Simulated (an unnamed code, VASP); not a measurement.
**TiCo: VASP beside the unnamed code**

Contents of INCAR:

```
SYSTEM = TiCo
  PREC = Accurate
  ENCUT = 600
  EDIFF = 1E-7
  ISMEAR = -1
  SIGMA = 0.05
  LREAL = .False.
  LASPH = .True.
  NELM = 200
  ALGO = Normal
  ISIF = 3
  LWAVE = .False.
  LCHARG = .False.
  ISPIN = 2
  MAGMOM = -1 2
  LORBIT = 11
  LMAXMIX = 4
  GGA = PS
  IBRION = 2
  NSW = 70
  EDIFFG = -0.005
  GGA_COMPAT = .False.
  NELMIN = 4
```

KPOINTS

```
Automatic mesh
0
Gamma
  14 14 14
  0 0 0
```

The input POSCAR:

```
TiCo
1.0
    2.9861109900      0.0000000000      0.0000000000
    0.0000000000      2.9861109900      0.0000000000
    0.0000000000      0.0000000000      2.9861109900
Ti Co
1 1
Direct
    0.0000000000      0.0000000000      0.0000000000
    0.5000000000      0.5000000000      0.5000000000
```

Input for the unnamed code:

```yaml
crystal:
  lattice:
    - [2.98611099, 0.0, 0.0]
    - [0.0, 2.98611099, 0.0]
    - [0.0, 0.0, 2.98611099]
  atoms:
    - { symbol: Ti, position: [0.0, 0.0, 0.0], spin: -1.0 }
    - { symbol: Co, position: [0.5, 0.5, 0.5], spin: 2.0 }
magnetization:
  spin_polarized: true
kpoints:
  mp_grid: { grid: [14, 14, 14] }
scf:
  occupations: { method: fermi_dirac, width: 0.05 }
hamiltonian:
  xc: pbesol
  pseudopotentials: { kind: paw }
output:
  forces: true
  stress: true
  write_density: true
  write_potential: true
  elf: true
  volumetric_format: npy
relax:
  f_tol: 0.005
  max_steps: 50
  cell: {}
```

Alike in both runs: task relaxation of cell and atoms; functional PBEsol; k mesh 14 × 14 × 14; occupations fermi-dirac, width 0.05 eV; collinear spin.

|  | VASP | unnamed code |
| --- | --- | --- |
| version | VASP 6.6.1 | unnamed code |
| potentials or method | VASP PAW PBE potentials, release 64 (Ti_sv, Co) | PAW with the unnamed code's default frozen-core files, scalar-relativistic |
| plane-wave cutoff (eV) | 600 | 420 |
| valence electrons in the cell | 21 | 29 |

```csv
,VASP,unnamed code,unnamed code less VASP
net moment per atom (μB),0.28,0.32,+0.037
size of the moment on the site where the two differ most (μB),0.60,0.68,+0.083
relaxed volume (Å³/atom),12.64,12.69,+0.046
relaxed length of the cell vector where the two differ most in proportion (Å),2.935,2.939,+0.0036
```

VASP's potentials were made for PBE, not for PBEsol. Site moments also hang on the region over which each program counts them. VASP's potentials hold 21 valence electrons a cell and the unnamed code's 29, so a difference there can come from the potentials and not from the codes.

Time and hardware:

- unnamed code: 55 s of wall time on 1 thread of an Arm Neoverse V1, started by `dft run input.yaml --threads 1 --pin off --max-ram 3072MiB --backend cpu --events-out ev --progress --plain --runs-dir out`.

Each run was timed once on a host shared with other jobs, which can slow it. The unnamed code's time covers its whole relaxation, of 5 steps. The unnamed code was a development build. These times show the scale of the cost.
